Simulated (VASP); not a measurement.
# Sb in VASP: a series of runs, part 2 of 2

VASP 6.6.1. The steps go on from the part before.

## (6) Single point, r2SCAN

This run uses another cell than the first one.

POSCAR reads:

```
Sb
1.0
    4.0972880559     -0.0000000003      0.0000000000
   -2.0486440277      3.5483555432      0.0000000000
    0.0000000000      0.0000000000     27.0664001007
Sb
2
Direct
    0.3333333333      0.6666666667      0.4596277824
    0.0000000000      0.0000000000      0.3999767463
```

INCAR.step1 reads:

```
SYSTEM = Sb
PREC     = Accurate       ! precision mode
ENCUT    = 440            ! plane-wave cutoff, eV
ISMEAR   = 0              ! smearing method
SIGMA    = 0.02           ! smearing width, eV
LREAL    = .FALSE.        ! projectors in reciprocal space
LASPH    = .TRUE.         ! aspherical terms in the spheres
NELM     = 120            ! most SCF steps
LDIPOL   = .TRUE.       
IDIPOL   = 3            
DIPOL    = 0.5 0.5 0.430
NBANDS   = 12             ! bands
GGA      = PE             ! functional
ALGO     = Normal         ! electronic algorithm
EDIFF    = 1E-5           ! SCF threshold, eV
LWAVE    = .TRUE.         ! write WAVECAR
LCHARG   = .FALSE.        ! write CHGCAR
GGA_COMPAT= .FALSE.      
NELMDL   = -8
```

INCAR.step2 reads:

```
SYSTEM = Sb
PREC     = Accurate       ! precision mode
ENCUT    = 440            ! plane-wave cutoff, eV
EDIFF    = 1E-6           ! SCF threshold, eV
ISMEAR   = 0              ! smearing method
SIGMA    = 0.02           ! smearing width, eV
LREAL    = .FALSE.        ! projectors in reciprocal space
LASPH    = .TRUE.         ! aspherical terms in the spheres
NELM     = 120            ! most SCF steps
ALGO     = Normal         ! electronic algorithm
ISIF     = 2              ! what is computed and relaxed
LWAVE    = .FALSE.        ! write WAVECAR
LCHARG   = .FALSE.        ! write CHGCAR
LDIPOL   = .TRUE.       
IDIPOL   = 3            
DIPOL    = 0.5 0.5 0.430
METAGGA  = R2SCAN         ! meta-GGA
LMIXTAU  = .TRUE.       
NBANDS   = 12             ! bands
ISTART   = 1            
GGA_COMPAT= .FALSE.
```

KPOINTS reads:

```
Automatic mesh
0
G
  9 9 1
  0 0 0
```

Potentials or basis: VASP PAW PBE potentials, release 64 (Sb).

Command:

```bash
> cat potpaw_PBE.64/Sb/POTCAR > POTCAR
> cp INCAR.step1 INCAR
> mpirun -np 1 vasp_std > vasp.out
> cp INCAR.step2 INCAR
> mpirun -np 1 vasp_std > vasp.out
```

OUTCAR:

```text
SYSTEM = Sb
   PREC = Accurate
   ENCUT = 440
   EDIFF = 1E-6
   ISMEAR = 0
   LREAL = .FALSE.
   LASPH = .TRUE.
   NELM = 120
   ISIF = 2
   METAGGA = R2SCAN
   ISTART = 1

 ion  position               nearest neighbor table
   1  0.333  0.667  0.460-   2 2.86   2 2.86   2 2.86
   2  0.000  0.000  0.400-   1 2.86   1 2.86   1 2.86

  LATTYP: Found a hexagonal cell.
 ALAT       =     4.0972880559
 C/A-ratio  =     6.6059304914

  Lattice vectors:

 A1 = (   4.0972880559,  -0.0000000003,   0.0000000000)
 A2 = (  -2.0486440277,   3.5483555432,   0.0000000000)
 A3 = (   0.0000000000,   0.0000000000,  27.0664001007)

Analysis of symmetry for initial positions (statically):
=====================================================================
 Subroutine PRICEL returns:
 Original cell was already a primitive cell.

 Routine SETGRP: Setting up the symmetry group for a
 hexagonal supercell.

 Subroutine GETGRP returns: Found 12 space group operations
 (whereof  6 operations were pure point group operations)
 out of a pool of 24 trial point group operations.

The static configuration has the point symmetry C_3v.
 The point group associated with its full space group is D_3d.

Analysis of symmetry for dynamics (positions and initial velocities):
=====================================================================
 Subroutine PRICEL returns:
 Original cell was already a primitive cell.

 Routine SETGRP: Setting up the symmetry group for a
 hexagonal supercell.

 Subroutine GETGRP returns: Found 12 space group operations
 (whereof  6 operations were pure point group operations)
 out of a pool of 24 trial point group operations.

The dynamic configuration has the point symmetry C_3v.
 The point group associated with its full space group is D_3d.
[... 115 lines left out ...]
   LEPSILON=     F    determine dielectric tensor
   LRPA    =     F    only Hartree local field effects (RPA)
 non-spin polarized calculation
 Gauss-broadening in eV      SIGMA  =   0.02
  energy-cutoff  :      440.00
  volume of cell :      393.51
 maximum number of plane-waves:      8281
 NGX is ok and might be reduce to    28

 dipolmoment           0.000000      0.000000      0.000000 electrons x Angstroem

 number of electron       9.9999999 magnetization

 dipolmoment           0.000000      0.000000     -0.000000 electrons x Angstroem

 Free energy of the ion-electron system (eV)
  ---------------------------------------------------
  ext. energy  EPLUGINS =         0.00000000
  ---------------------------------------------------
  free energy    TOTEN  =       -51.22607439 eV

  energy without entropy =      -51.22607439  energy(sigma->0) =      -51.22607439

 E-fermi :  -3.2597     XC(G=0):  -1.9344

 val. band max:       -3.3938210701   @ k =   0.0000   0.0000   0.0000
 cond. band min:      -1.7960613365   @ k =   0.3333   0.0000   0.0000
 fundamental gap:      1.5977597336
 Fermi energy:        -3.2596508837

 k-point     1 :       0.0000    0.0000    0.0000
  band No.  band energies     occupation
      1     -15.2076      2.00000
      2      -9.7218      2.00000
      3      -3.8845      2.00000
      4      -3.3938      2.00000
      5      -3.3938      2.00000
      6      -1.3798      0.00000
      7      -0.3348      0.00000
      8      -0.3348      0.00000
      9       1.5935      0.00000
     10       1.7503      0.00000
     11       2.1083      0.00000
     12       2.3381      0.00000
[... 151 lines left out ...]
 k-point    12 :       0.3333    0.3333    0.0000
  band No.  band energies     occupation
      1     -12.1597      2.00000
      2     -12.1597      2.00000
      3      -7.0887      2.00000
      4      -5.1824      2.00000
      5      -5.1824      2.00000
      6      -1.5630      0.00000
      7       0.6910      0.00000
      8       0.6910      0.00000
      9       3.9268      0.00000
     10       4.5653      0.00000
     11       4.5656      0.00000
     12       4.9705      0.00000

------------------------ aborting loop because EDIFF is reached ----------------------------------------

 vacuum level on the upper side and lower side of the slab       (xc-potential included)        -0.028        -0.020

  FORCE on cell =-STRESS in cart. coord.  units (eV):
  Direction    XX          YY          ZZ          XY          YZ          ZX
  --------------------------------------------------------------------------------------
  -------------------------------------------------------------------------------------
  Total        0.0544014      0.0544014      0.1593217     -0.0000000     -0.0000000      0.0000000
  in kB        0.2214962      0.2214962      0.6486815     -0.0000000     -0.0000000      0.0000000
  external PRESSURE =       0.3638913 kB  Pullay stress =       0.0000000 kB

 VOLUME and BASIS-vectors are now :
 -----------------------------------------------------------------------------
  energy-cutoff  :      440.00
  volume of cell :      393.51
      direct lattice vectors                 reciprocal lattice vectors
     4.097288056 -0.000000000  0.000000000     0.244063875  0.140910344  0.000000000
    -2.048644028  3.548355543  0.000000000     0.000000000  0.281820688  0.000000000
     0.000000000  0.000000000 27.066400101     0.000000000  0.000000000  0.036946177

 POSITION                                       TOTAL-FORCE (eV/Angst)
 -----------------------------------------------------------------------------------
     -0.00000      2.36557     12.44047        -0.000000     -0.000000      0.102368
      0.00000      0.00000     10.82593         0.000000      0.000000     -0.102368
 -----------------------------------------------------------------------------------
    total drift:                                0.000001      0.000000      0.000002

  FREE ENERGIE OF THE ION-ELECTRON SYSTEM (eV)
  ---------------------------------------------------
  free  energy   TOTEN  =       -51.2260743924 eV

  energy  without entropy=      -51.2260743924  energy(sigma->0) =      -51.22607439

 vacuum level on the upper side and lower side of the slab         1.749         1.760
```

OUTCAR.step1:

```text
SYSTEM = Sb
   PREC = Accurate
   ENCUT = 440
   ISMEAR = 0
   LREAL = .FALSE.
   LASPH = .TRUE.
   NELM = 120
   GGA = PE
[... 397 lines left out ...]
     -0.00000      2.36557     12.44047        -0.000000     -0.000000      0.350417
      0.00000      0.00000     10.82593         0.000000      0.000000     -0.350417
 -----------------------------------------------------------------------------------
    total drift:                                0.000000     -0.000000      0.000009

  FREE ENERGIE OF THE ION-ELECTRON SYSTEM (eV)
  ---------------------------------------------------
  free  energy   TOTEN  =        -8.0973802280 eV

  energy  without entropy=       -8.0973802280  energy(sigma->0) =       -8.09738023

 vacuum level on the upper side and lower side of the slab         1.752         1.752
```

It took 5.7 min on 1 thread of Intel Xeon 8481C, shared host; peak memory 0.4 GiB.

What came out:

```
Free energy            : -51.2261 eV
Largest force          : 0.102 eV/Å
Band gap on the k mesh : 1.60 eV (least direct gap 2.01 eV)
```

Forces in eV/Å, atoms in the order of the input:
```
Sb   0.000  0.000  0.102
Sb   0.000  0.000 -0.102
```

Caveat: the PAW data sets were made with another functional, which shifts forces and pressure a little; spin-orbit coupling is left out, which moves the levels of the heavy elements.

## (7) The runs side by side

| level | potentials or basis | cell | cutoff (eV) | gap on the mesh (eV) | largest force (eV/Å) |
| --- | --- | --- | --- | --- | --- |
| PBE | VASP PAW PBE potentials, release 64 (Sb) | a = 4.068, b = 4.068, c = 23.300 Å, angles 90.0, 90.0, 120.0°, 2 atoms, atomic positions A | 400 | 1.19 | 0.12 |
| LDA | VASP PAW LDA potentials, release 64 (Sb) | a = 4.123, b = 4.123, c = 23.266 Å, angles 90.0, 90.0, 120.0°, 2 atoms, atomic positions B | 400 | 1.26 | 0.33 |
| r2SCAN | VASP PAW PBE potentials, release 64 (Sb) | a = 4.123, b = 4.123, c = 23.266 Å, angles 90.0, 90.0, 120.0°, 2 atoms, atomic positions B | 440 | 1.57 | 0.16 |
| PBE+D3(BJ) | VASP PAW PBE potentials, release 64 (Sb) | a = 4.068, b = 4.068, c = 27.066 Å, angles 90.0, 90.0, 120.0°, 2 atoms, atomic positions A | 400 | 1.19 | 0.09 |
| r2SCAN | VASP PAW PBE potentials, release 64 (Sb) | a = 4.097, b = 4.097, c = 27.066 Å, angles 90.0, 90.0, 120.0°, 2 atoms, atomic positions C | 440 | 1.60 | 0.10 |

Alike in all rows: task single point; no spin polarisation; k mesh 9 × 9 × 1; smearing gaussian 0.02 eV.

Caveats: spin-orbit coupling is left out, which moves the levels of the heavy elements; the PAW data sets were made with another functional, which shifts forces and pressure a little (at least some runs).

Total energies depend on the potentials used, so only differences within one code and one set of settings carry meaning.
